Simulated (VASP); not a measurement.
Ga26P27 (a cell with a defect), 53 atoms in the cell. The cell holds a defect, 53 atoms: a = 11.565 Å, b = 11.565 Å, c = 11.565 Å, α = 60.00°, β = 60.00°, γ = 60.00°. 

```yaml
Program: VASP 6.6.1
Task: single point
Functional: PBE
Potentials_or_basis: VASP PAW PBE potentials, release 64 (Ga_d, P)
Cutoff: 400 eV
k_mesh: 1 × 1 × 1, shifted
Occupations: fermi-dirac, width 0.01 eV
Spin: no spin polarisation
Dipole_correction: no
Charge: -3
Further_INCAR_settings: LREAL = Auto; ALGO = Normal; EDIFF = 1e-06; NBANDS = 268; NELECT = 476.0
```

Potentials or basis: VASP PAW PBE potentials, release 64 (Ga_d, P).

The run is started by

```console
$ cat potpaw_PBE.64/Ga_d/POTCAR potpaw_PBE.64/P/POTCAR > POTCAR
$ mpirun -np 1 vasp_std > vasp.out
```

Hardware: 1 thread of AMD EPYC 7R13 Processor (Zen 3), on a shared host.

How long does it take, and how much memory?

Run time: 49 min on 1 thread of AMD EPYC 7R13 Processor (Zen 3), with other jobs on the host, peak memory 1.2 GiB. Counts: scf iterations 19, k points 4.
